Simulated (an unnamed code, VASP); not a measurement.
C in VASP and in the unnamed code

```
C
1.0
     2.45623    0.00000    0.00000
    -1.22811    2.12716    0.00000
     0.00000    0.00000   24.13396
C
4
Direct
  0.66667 0.33333 0.57048
  0.33333 0.66667 0.42952
  0.00000 0.00000 0.42953
  0.00000 0.00000 0.57047
```

Alike in both runs: task single point; functional PBE-based screened hybrid with a share of 0.25 of exact exchange and HFSCREEN = 0.6; k mesh 6 × 6 × 1; occupations fermi-dirac, width 0.05 eV; no spin polarisation.

|  | VASP | unnamed code |
| --- | --- | --- |
| version | VASP 6.6.1 | unnamed code |
| potentials or method | VASP PAW PBE potentials, release 64 (C) | unnamed-code PAW |
| plane-wave cutoff (eV) | 520 | 420 |
| valence electrons in the cell | 16 | 16 |

|  | VASP | unnamed code | unnamed code less VASP |
| --- | --- | --- | --- |
| gap on the k mesh at the Fermi level (eV) | none | none | - |
| rms of the force components (eV/Å) | 0.024 | 0.024 | 0.0000 |

VASP's potentials were made for PBE, not for PBE-based screened hybrid. Atom by atom the forces differ by 0.000 eV/Å (rms over components). A gap of «none» marks a metal or a gap that the smearing closes. The functional is the same, so the differences come from potentials, cutoffs and numerics.

The k mesh is coarse, so the values compare programs but aren't converged.

How long it took:

|  | VASP | unnamed code |
| --- | --- | --- |
| wall time | not given | 7.1 s |
| run on | 1 core | 2 threads |
| processor | Intel Xeon Platinum 8375C (Ice Lake) | AMD EPYC 7R13 (Zen 3) |
| GPUs | none | 1 NVIDIA H100 GPU |
| launch command | `mpirun -np 1 vasp_std > vasp.out` | not recorded |

Each run was timed once on a host shared with other jobs, which can slow it. A run may also have computed things that aren't shown. The unnamed code was a development build.
